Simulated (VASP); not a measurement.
# Mg (Fm-3m) in VASP: a series of runs

Mg is run at these levels: PBE; tasks: single point.

All numbers are computed with VASP 6.6.1; they aren't measurements. Logs are shortened: lines on timing, memory, paths and dates and some standing lists are left out, and cuts for length are marked.

### 1 The cell of the first run

The structure is cubic, space group Fm-3m (No. 225). Conventional cell: a = 3.836 Å, b = 3.836 Å, c = 3.836 Å, α = 90.00°, β = 90.00°, γ = 90.00°. Mg (site symmetry m-3m) has 12 Mg at 2.71 Å within 3.6 Å.

This isn't the form of Mg at room conditions, which is hcp.

### 2 Single point, PBE

INCAR

```
SYSTEM = Mg
  PREC = Accurate
  ENCUT = 600
  EDIFF = 1E-6
  ISMEAR = 0
  SIGMA = 0.1
  LREAL = .FALSE.
  LASPH = .TRUE.
  NELM = 120
  ALGO = Normal
  ISIF = 2
  LWAVE = .FALSE.
  LCHARG = .FALSE.
  GGA = PE
  NBANDS = 7
  GGA_COMPAT = .FALSE.
```

KPOINTS

```
regular mesh
0
G
  8 8 8
  0 0 0
```

POSCAR

```
Mg
1.0
    0.0000000000      1.9180841004      1.9180841004
    1.9180841004      0.0000000000      1.9180841004
    1.9180841004      1.9180841004      0.0000000000
Mg
1
Direct
    0.0000000000      0.0000000000      0.0000000000
```

Potentials or basis: VASP PAW PBE potentials, release 64 (Mg).

On the command line:

```bash
$ cat potpaw_PBE.64/Mg/POTCAR > POTCAR
$ mpirun -np 1 vasp_std > vasp.out
```

OUTCAR:

```text
SYSTEM = Mg
   PREC = Accurate
   ENCUT = 600
   EDIFF = 1E-6
   ISMEAR = 0
   LREAL = .FALSE.
   LASPH = .TRUE.
   NELM = 120
   ISIF = 2
   GGA = PE

 ion  position               nearest neighbor table
   1  0.000  0.000  0.000-

  LATTYP: Found a face centered cubic cell.
 ALAT       =     3.8361682008

  Lattice vectors:

 A1 = (   0.0000000000,   1.9180841004,   1.9180841004)
 A2 = (   1.9180841004,   0.0000000000,   1.9180841004)
 A3 = (   1.9180841004,   1.9180841004,   0.0000000000)

Analysis of symmetry for initial positions (statically):
=====================================================================
 Subroutine PRICEL returns:
 Original cell was already a primitive cell.

 Routine SETGRP: Setting up the symmetry group for a
 face centered cubic supercell.

 Subroutine GETGRP returns: Found 48 space group operations
 (whereof 48 operations were pure point group operations)
 out of a pool of 48 trial point group operations.

The static configuration has the point symmetry O_h .

Analysis of symmetry for dynamics (positions and initial velocities):
=====================================================================
 Subroutine PRICEL returns:
 Original cell was already a primitive cell.

 Routine SETGRP: Setting up the symmetry group for a
 face centered cubic supercell.

 Subroutine GETGRP returns: Found 48 space group operations
 (whereof 48 operations were pure point group operations)
 out of a pool of 48 trial point group operations.

The dynamic configuration has the point symmetry O_h .

 Subroutine INISYM returns: Found 48 space group operations
 (whereof 48 operations are pure point group operations),
 and found     1 'primitive' translations

----------------------------------------------------------------------------------------

                                     Primitive cell

  volume of cell :      14.1134

  direct lattice vectors                    reciprocal lattice vectors
     0.000000000  1.918084100  1.918084100    -0.260676787  0.260676787  0.260676787
     1.918084100  0.000000000  1.918084100     0.260676787 -0.260676787  0.260676787
     1.918084100  1.918084100  0.000000000     0.260676787  0.260676787 -0.260676787

  length of vectors
     2.712580549  2.712580549  2.712580549     0.451505439  0.451505439  0.451505439

  position of ions in fractional coordinates (direct lattice)
     0.000000000  0.000000000  0.000000000

  ion indices of the primitive-cell ions
   primitive index   ion index
                 1           1

----------------------------------------------------------------------------------------

 KPOINTS: regular mesh

Automatic generation of k-mesh.
 Grid dimensions read from file:
 generate k-points for:    8    8    8

 Generating k-lattice:

  Cartesian coordinates                     Fractional coordinates (reciprocal lattice)
    -0.032584598  0.032584598  0.032584598     0.125000000  0.000000000  0.000000000
     0.032584598 -0.032584598  0.032584598     0.000000000  0.125000000  0.000000000
     0.032584598  0.032584598 -0.032584598     0.000000000  0.000000000  0.125000000

  Length of vectors
     0.056438180  0.056438180  0.056438180

  Shift w.r.t. Gamma in fractional coordinates (k-lattice)
     0.000000000  0.000000000  0.000000000

 Subroutine IBZKPT returns following result:
 ===========================================

 Found     29 irreducible k-points:

 Following reciprocal coordinates:
            Coordinates               Weight
  0.000000  0.000000  0.000000      1.000000
  0.125000  0.000000  0.000000      8.000000
  0.250000  0.000000  0.000000      8.000000
  0.375000  0.000000  0.000000      8.000000
  0.500000  0.000000  0.000000      4.000000
  0.125000  0.125000  0.000000      6.000000
[... 16 lines left out ...]
  0.500000  0.250000  0.125000     48.000000
 -0.375000  0.250000  0.125000     24.000000
 [... further k-points ...]
   k-points           NKPTS =     29   k-points in BZ     NKDIM =     29   number of bands    NBANDS=      7
   number of dos      NEDOS =    301   number of ions     NIONS =      1
   total plane-waves  NPLWV =  13824
   dimension x,y,z NGX =    24 NGY =   24 NGZ =   24
   dimension x,y,z NGXF=    48 NGYF=   48 NGZF=   48
   ions per type =               1
   NGX,Y,Z   is equivalent  to a cutoff of  14.71, 14.71, 14.71 a.u.
   NGXF,Y,Z  is equivalent  to a cutoff of  29.42, 29.42, 29.42 a.u.
 SYSTEM =  Mg
   PREC   = accura    normal or accurate (medium, high low for compatibility)
   ISTART =      0    job   : 0-new  1-cont  2-samecut
   ICHARG =      2    charge: 1-file 2-atom 10-const
   ISPIN  =      1    spin polarized calculation?
   LNONCOLLINEAR =      F non collinear calculations
   LSORBIT =      F    spin-orbit coupling
   LASPH  =      T    aspherical Exc in radial PAW
   ENCUT  =  600.0 eV  44.10 Ry    6.64 a.u.   5.42  5.42  5.42*2*pi/ulx,y,z
   NELM   =    120;   NELMIN=  2; NELMDL= -5     # of ELM steps
   EDIFF  = 0.1E-05   stopping-criterion for ELM
   LREAL  =      F    real-space projection
   EDIFFG = 0.1E-04   stopping-criterion for IOM
   NSW    =      0    number of steps for IOM
   IBRION =     -1    ionic relax: 0-MD 1-quasi-New 2-CG
   NFREE  =      0    steps in history (QN), initial steepest desc. (CG)
   ISIF   =      2    stress and relaxation
   ISYM   =      2    0-nonsym 1-usesym 2-fastsym
   POTIM  = 0.5000    time-step for ionic-motion
   TEBEG  =    0.0;   TEEND  =   0.0 temperature during run
   PSTRESS=    0.0 pullay stress
   NELECT =       2.0000    total number of electrons
   NUPDOWN=      -1.0000    fix difference up-down
   EMIN   =  10.00;   EMAX   =-10.00  energy-range for DOS
   EFERMI =   0.00;   METHOD = LEGACY
   ISMEAR =     0;   SIGMA  =   0.10  broadening in eV -4-tet -1-fermi 0-gaus
   EFERMI_NEDOS =   21; number of points for ismear=-14 and -15
   IALGO  =     38    algorithm
   IMIX   =      4    mixing-type and parameters
     AMIX     =   0.40;   BMIX     =  1.00
     AMIX_MAG =   1.60;   BMIX_MAG =  1.00
  volume/ion in A,a.u.               =      14.11        95.24
  Fermi-wavevector in a.u.,A,eV,Ry     =   0.853507  1.612895  9.911498  0.728475
  Thomas-Fermi vector in A             =   1.969960
   LORBIT       =      0    0 simple, 1 ext, 2 COOP (PROOUT), +10 PAW based schemes
   GGA     = PE    functional components
   LHFCALC =     F    Hartree Fock is set to
   AEXX    =    0.0000 exact exchange contribution
   IVDW    =     0    specifies the selected vdW correction
   LEPSILON=     F    determine dielectric tensor
   LRPA    =     F    only Hartree local field effects (RPA)
 non-spin polarized calculation
 Gauss-broadening in eV      SIGMA  =   0.10
  energy-cutoff  :      600.00
  volume of cell :       14.11
 maximum number of plane-waves:       489
 NGX is ok and might be reduce to    24
   NGX = 11   NGY = 11   NGZ = 11

 number of electron       2.0000000 magnetization

 Free energy of the ion-electron system (eV)
  ---------------------------------------------------
  ext. energy  EPLUGINS =         0.00000000
  ---------------------------------------------------
  free energy    TOTEN  =        -0.64296375 eV

  energy without entropy =       -0.63774493  energy(sigma->0) =       -0.64035434

 E-fermi :   5.6158     XC(G=0): -10.1452

 val. band max:        5.5916137640   @ k =   0.5000   0.1250   0.0000
 cond. band min:       5.6235102871   @ k =  -0.3750   0.2500   0.1250
 fundamental gap:      0.0318965231
 Fermi energy:         5.6158093948

 k-point     1 :       0.0000    0.0000    0.0000
  band No.  band energies     occupation
      1      -3.5258      2.00000
      2      21.4850      0.00000
      3      21.4850      0.00000
      4      21.4850      0.00000
      5      24.5213      0.00000
      6      26.5172      0.00000
      7      26.5172      0.00000

 k-point     2 :       0.1250    0.0000    0.0000
  band No.  band energies     occupation
      1      -3.0439      2.00000
      2      17.3387      0.00000
      3      21.1431      0.00000
      4      21.1431      0.00000
      5      24.8465      0.00000
      6      26.7850      0.00000
      7      26.7850      0.00000

 k-point     3 :       0.2500    0.0000    0.0000
  band No.  band energies     occupation
      1      -1.6223      2.00000
      2      12.2727      0.00000
      3      20.5386      0.00000
      4      20.5386      0.00000
      5      23.6879      0.00000
      6      25.4558      0.00000
      7      25.4558      0.00000

 k-point     4 :       0.3750    0.0000    0.0000
  band No.  band energies     occupation
      1       0.6667      2.00000
      2       7.7663      0.00000
      3      20.0827      0.00000
      4      20.0827      0.00000
      5      23.0941      0.00000
      6      24.1801      0.00000
      7      24.1801      0.00000

 k-point     5 :       0.5000    0.0000    0.0000
  band No.  band energies     occupation
      1       3.2205      2.00000
      2       4.4761      2.00000
      3      19.9168      0.00000
      4      19.9168      0.00000
      5      22.9735      0.00000
      6      23.7365      0.00000
      7      23.7365      0.00000
[... 161 lines left out ...]
 k-point    22 :       0.3750    0.2500    0.1250
  band No.  band energies     occupation
      1      -0.3875      2.00000
      2      12.3648      0.00000
      3      14.5909      0.00000
      4      18.6424      0.00000
      5      21.5431      0.00000
      6      26.5359      0.00000
      7      27.6296      0.00000

 k-point    23 :       0.5000    0.2500    0.1250
  band No.  band energies     occupation
      1       1.8487      2.00000
      2       8.7286      0.00000
      3      13.3433      0.00000
      4      16.9080      0.00000
      5      22.9131      0.00000
      6      25.5853      0.00000
      7      28.7773      0.00000

 k-point    24 :      -0.3750    0.2500    0.1250
  band No.  band energies     occupation
      1       4.2998      2.00000
      2       5.6235      0.91328
      3      13.2016      0.00000
      4      16.2112      0.00000
      5      23.7498      0.00000
      6      24.3108      0.00000
      7      31.9647      0.00000

 [... further k-points ...]

------------------------ aborting loop because EDIFF is reached ----------------------------------------

  FORCE on cell =-STRESS in cart. coord.  units (eV):
  Direction    XX          YY          ZZ          XY          YZ          ZX
  --------------------------------------------------------------------------------------
  -------------------------------------------------------------------------------------
  Total        4.0222177      4.0222177      4.0222177     -0.0000000      0.0000000     -0.0000000
  in kB      456.6076881    456.6076881    456.6076881     -0.0000000      0.0000000     -0.0000000
  external PRESSURE =     456.6076881 kB  Pullay stress =       0.0000000 kB

 VOLUME and BASIS-vectors are now :
 -----------------------------------------------------------------------------
  energy-cutoff  :      600.00
  volume of cell :       14.11
      direct lattice vectors                 reciprocal lattice vectors
     0.000000000  1.918084100  1.918084100    -0.260676787  0.260676787  0.260676787
     1.918084100  0.000000000  1.918084100     0.260676787 -0.260676787  0.260676787
     1.918084100  1.918084100  0.000000000     0.260676787  0.260676787 -0.260676787

 POSITION                                       TOTAL-FORCE (eV/Angst)
 -----------------------------------------------------------------------------------
      0.00000      0.00000      0.00000         0.000000      0.000000      0.000000
 -----------------------------------------------------------------------------------
    total drift:                               -0.000000      0.000000     -0.000000

  FREE ENERGIE OF THE ION-ELECTRON SYSTEM (eV)
  ---------------------------------------------------
  free  energy   TOTEN  =        -0.6429637511 eV

  energy  without entropy=       -0.6377449320  energy(sigma->0) =       -0.64035434
```

It took 2.8 s on 1 thread of AMD EPYC 9R45 (Zen 5), shared host; peak memory 0.1 GiB.

What came out:

```
Free energy            : -0.6430 eV
Pressure               : 45.7 GPa
Band gap on the k mesh : zero (bands 1 and 2 overlap by 3.09 eV)
```

Levels at points of the mesh, in eV from the Fermi level:
| k point | band 1 | band 2 | band 3 | band 4 | band 5 | band 6 |
| --- | --- | --- | --- | --- | --- | --- |
| (0.00, 0.00, 0.00) | -9.14 | 15.87 | 15.87 | 15.87 | 18.91 | 20.90 |
| (0.50, 0.00, 0.00) | -2.40 | -1.14 | 14.30 | 14.30 | 17.36 | 18.12 |
| (0.50, 0.50, 0.00) | -0.11 | 1.01 | 7.10 | 10.20 | 10.20 | 15.92 |

Caveat: the cell stands under pressure.

### 3 Single point, PBE

This run uses another cell than the first one, of 23.09 Å³/atom.

INCAR

```
SYSTEM = Mg
PREC = Accurate
ENCUT = 600
EDIFF = 1E-6
ISMEAR = 0
SIGMA = 0.1
LREAL = .False.
LASPH = .True.
NELM = 120
ALGO = Normal
ISIF = 2
LWAVE = .False.
LCHARG = .False.
GGA = PE
NBANDS = 7
GGA_COMPAT = .False.
```

KPOINTS

```
Automatic mesh
0
Gamma
  8 8 8
  0 0 0
```

POSCAR

```
Mg
1.0
    0.0000000000      2.2601413364      2.2601413364
    2.2601413364      0.0000000000      2.2601413364
    2.2601413364      2.2601413364      0.0000000000
Mg
1
Direct
    0.0000000000      0.0000000000      0.0000000000
```

Potentials or basis: VASP PAW PBE potentials, release 64 (Mg).

On the command line:

```bash
$ cat potpaw_PBE.64/Mg/POTCAR > POTCAR
$ mpirun -np 1 vasp_std > vasp.out
```

Wall time 3.8 s (1 thread of AMD EPYC 9R45 (Zen 5), shared host); peak memory 0.12 GiB.

It converged, with:

| Property | Result |
| --- | --- |
| Free energy | -1.4948 eV |
| Pressure | 0.0 GPa |
| Band gap on the k mesh | zero (bands 1 and 2 overlap by 2.73 eV) |

Levels at points of the mesh, in eV from the Fermi level:
```csv
k point,band 1,band 2,band 3,band 4,band 5,band 6
"(0.00, 0.00, 0.00)",-6.62,12.60,12.60,12.60,14.50,14.50
"(0.50, 0.00, 0.00)",-1.42,-1.01,11.51,11.51,12.31,12.31
"(0.50, 0.50, 0.00)",0.06,1.07,6.36,7.19,7.19,10.01
```
